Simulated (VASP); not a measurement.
Write the native input for VASP 6.6.1 that does the following.

| Item | Value |
| --- | --- |
| Task | single point |
| Functional | PBE |
| Dispersion | D3(BJ) |
| Potentials or basis | VASP PAW PBE potentials, release 64 (Cd, Te, H) |
| Cutoff | 400 eV |
| k mesh | 6 × 6 × 1 |
| Occupations | gaussian, width 0.05 eV |
| Spin | no spin polarisation |
| Dipole correction | yes |
| Further INCAR settings | ALGO = Normal; EDIFF = 1e-06; NBANDS = 18; NELMDL = -8 |

The structure of CdTeH2 lies in POSCAR:

```
CdTeH2
1.0
    4.6795477151      0.0000000000      0.0000000000
   -2.3397738575      4.0526071995      0.0000000000
    0.0000000000      0.0000000000     18.5299487853
Cd Te H
1 1 2
Direct
    0.3333333333      0.6666666667      0.2444663414
    0.6666666667      0.3333333333      0.2158667596
   -0.0462665121      0.0462665121      0.3550980557
    0.0462665121     -0.0462665121      0.3550980557
```

These files were run (other wordings do the same):

INCAR

```
SYSTEM = CdTeH2
ALGO = Normal
DIPOL = 0.5 0.5 0.293
EDIFF = 1E-6
ENCUT = 400
GGA = PE
GGA_COMPAT = .FALSE.
IDIPOL = 3
ISIF = 2
ISMEAR = 0
IVDW = 12
LASPH = .TRUE.
LCHARG = .FALSE.
LDIPOL = .TRUE.
LREAL = .FALSE.
LWAVE = .FALSE.
NBANDS = 18
NELM = 120
NELMDL = -8
PREC = Accurate
SIGMA = 0.05
```

KPOINTS

```
k-points
0
G
  6 6 1
  0 0 0
```

Potentials or basis: VASP PAW PBE potentials, release 64 (Cd, Te, H).

Command:

```bash
$ cat potpaw_PBE.64/Cd/POTCAR potpaw_PBE.64/Te/POTCAR potpaw_PBE.64/H/POTCAR > POTCAR
$ mpirun -np 1 vasp_std > vasp.out
```

Results of the run:

```yaml
Largest_force: 0.129 eV/Å
Band_gap_on_the_k_mesh: 1.34 eV
Dispersion_energy_per_atom: -0.099 eV
```

Caveat: spin-orbit coupling is left out, which moves the levels of the heavy elements.

Run time: 78 s on 1 thread of Intel Xeon 8481C (shared host), peak memory 0.39 GiB.
